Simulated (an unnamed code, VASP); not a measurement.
## Ir in VASP and in the unnamed code

File POSCAR:

```
Ir
1.0
    2.7292665802      0.0000000000      0.0000000000
   -1.3646332901      2.3636141922      0.0000000000
    0.0000000000      0.0000000000      8.8434814990
Ir
4
Direct
    0.4690481553      0.3532237605      0.4076384136
    0.8642851780      0.3134429062      0.8423615864
    0.0843941322      0.5477091873      0.0965457862
    0.5822725345      0.7856241460      0.6534542138
```

Contents of INCAR.step1:

```
PREC = Accurate
ENCUT = 520
ISMEAR = 0
SIGMA = 0.15
LREAL = F
LASPH = T
NELM = 60
NBANDS = 26
GGA = PE
ALGO = Normal
EDIFF = 1E-4
LWAVE = T
LCHARG = F
```

The input INCAR.step2:

```
PREC = Accurate
ENCUT = 520
EDIFF = 1E-6
ISMEAR = 0
SIGMA = 0.15
LREAL = F
LASPH = T
NELM = 60
ALGO = Normal
ISIF = 2
LWAVE = F
LCHARG = F
METAGGA = R2SCAN
LMIXTAU = T
NBANDS = 26
ISTART = 1
```

KPOINTS

```
Automatic mesh
0
Gamma
  12 12 4
```

Input for the unnamed code:

```yaml
crystal:
  lattice:
    - [2.7292665802, 0.0, 0.0]
    - [-1.3646332901, 2.3636141922, 0.0]
    - [0.0, 0.0, 8.843481499]
  atoms:
    - { symbol: Ir, position: [0.4690481553, 0.3532237605, 0.4076384136] }
    - { symbol: Ir, position: [0.864285178, 0.3134429062, 0.8423615864] }
    - { symbol: Ir, position: [0.0843941322, 0.5477091873, 0.0965457862] }
    - { symbol: Ir, position: [0.5822725345, 0.785624146, 0.6534542138] }
basis:
  ecutwfc: 500
kpoints:
  mp_grid: { grid: [12, 12, 4] }
hamiltonian:
  xc: r2scan
scf:
  occupations: { method: gaussian, width: 0.15 }
output:
  forces: true
  stress: true
  eigenvalues: true
```

Alike in both runs: task single point; functional r2SCAN; k mesh 12 × 12 × 4; occupations gaussian, width 0.15 eV; no spin polarisation.

```csv
,VASP,unnamed code
version,VASP 6.6.1,unnamed code
potentials or method,"VASP PAW PBE potentials, release 64 (Ir)","scalar-relativistic, plane waves, PAW"
plane-wave cutoff (eV),520,500
valence electrons in the cell,36,68
```

VASP gave:

* gap on the k mesh at the Fermi level (eV): none
* rms of the force components (eV/Å): 5.552

**Question.** Estimate the unnamed code's values.

**Answer.** gap on the k mesh at the Fermi level (eV): none; rms of the force components (eV/Å): 5.778.

VASP's potentials were made for PBE, not for r2SCAN. Atom by atom the forces differ by 0.283 eV/Å (rms over components). A gap of «none» marks a metal or a gap that the smearing closes. VASP's potentials hold 36 valence electrons a cell and the unnamed code's 68, so a difference there can come from the potentials and not from the codes.

Neither program's run includes spin-orbit coupling.

Run times:

- unnamed code: 102 s of wall time on 2 threads of an Intel Xeon at 2.5 GHz (Skylake/Cascade Lake), started by `dft run input.yaml --threads 2 --pin off --max-ram 5120MiB --backend cpu --events-out ev --progress --plain --runs-dir out`.

Each time is that of a single run on a host shared with other jobs, which can slow it. A run may also have computed things that aren't shown. The unnamed code was a development build. These times show the scale of the cost.
